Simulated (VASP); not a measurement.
KBr:

```
CELL_PARAMETERS angstrom
3.97626 0.00000 0.00000
0.00000 3.97626 0.00000
0.00000 0.00000 3.97626
ATOMIC_POSITIONS crystal
K 0.00000 0.00000 0.00000
Br 0.50000 0.50000 0.50000
```

Base run:

```yaml
Program: VASP 6.6.1
Functional: r2SCAN
Potentials_or_basis: VASP PAW PBE potentials, release 64 (K_sv, Br)
Cutoff: 550 eV
k_mesh: 4 × 4 × 4
Occupations: gaussian, width 0.01 eV
Spin: no spin polarisation
```

Its results: band gap on the k mesh 4.77 eV (least direct gap 5.05 eV); pressure 0.0 GPa.

**Question.** The run is repeated on the same cell with these changes: dispersion from none to rVV10. What comes out?

**Answer.** Band gap on the k mesh 4.68 eV (least direct gap 4.97 eV); pressure -0.6 GPa.

Dispersion adds attraction, which lowers the pressure at fixed volume.

Caveats: the structure was generated, so it needn't be the stable form of KBr; the PAW data sets were made with another functional, which shifts forces and pressure a little.

A k mesh can miss the band edges.

Of two timed runs behind this (inputs of 2 atoms), the shorter took 33 s of wall time and the longer 54 s, on one MPI rank of Intel Xeon Platinum 8375C (Ice Lake). For example: r2SCAN single point, 33 s. Launch command: `mpirun -np 1 vasp_std > vasp.out`. The hosts were shared with other jobs.
